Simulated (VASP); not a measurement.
# BeSe: elastic constants with r2SCAN

BeSe:

```
Be Se
1.0
     0.00000    2.46087    2.46087
     2.46087    0.00000    2.46087
     2.46087    2.46087    0.00000
Be Se
1 1
Direct
  0.00000 0.00000 0.00000
  0.75000 0.75000 0.75000
```

```
Program                   : VASP 6.6.1
Task                      : elastic constants
Functional                : r2SCAN
Potentials or basis       : VASP PAW PBE potentials, release 64 (Be, Se)
Cutoff                    : 660 eV
k mesh                    : 8 × 8 × 8
Occupations               : gaussian, width 0.01 eV
Spin                      : no spin polarisation
Dipole correction         : no
Ions in elastic constants : relaxed
Further INCAR settings    : ALGO = Normal; EDIFF = 1e-08; NBANDS = 11; IBRION = 6; POTIM = 0.015; NSW = 1; ISIF = 3
```

| Quantity | Value |
| --- | --- |
| Elastic constants C11, C12, C44 | 194, 104, 88 GPa |
| Voigt bulk modulus | 134 GPa |
| Highest phonon frequency at Γ, LO-TO splitting left out | 600 cm⁻¹ |

Phonon frequencies in cm⁻¹ (negative: imaginary):
```tsv
q point	frequencies
(0.000, 0.000, 0.000)	0 0 0 600 600 600
```

Elastic tensor in Voigt notation (GPa, in the Cartesian axes of the cell as first typed):
```
194 104 104   0   0   0
104 194 104   0   0   0
104 104 194   0   0   0
  0   0   0  88   0   0
  0   0   0   0  88   0
  0   0   0   0   0  88
```

Clamped-ion elastic tensor (GPa):
```
194 104 104   0   0   0
104 194 104   0   0   0
104 104 194   0   0   0
  0   0   0 124   0   0
  0   0   0   0 124   0
  0   0   0   0   0 124
```

It took 33 min on 1 thread of Intel(R) Xeon(R) Platinum 8488C (Sapphire Rapids), with other jobs on the host, peak memory 0.28 GiB.

Pressure term: the cell is under a pressure of 15.4 GPa, the mean of the first three numbers on the first "in kB" line of OUTCAR. With IBRION = 6, VASP's tables follow a convention in which the nine constants of the upper-left block (C11, C12, …, C33) lack the cell's pressure, while stability, moduli and sound speeds follow from the slopes of stress against strain, which include it. So 15.4 GPa was added to those nine, and the others, such as C44, are unchanged. That makes C11 194 GPa in place of 179, and the Voigt bulk modulus 134 GPa in place of 119.

Caveat: the cell is under stress, which shifts elastic constants; the PAW data sets were made with another functional, which shifts forces and pressure a little.
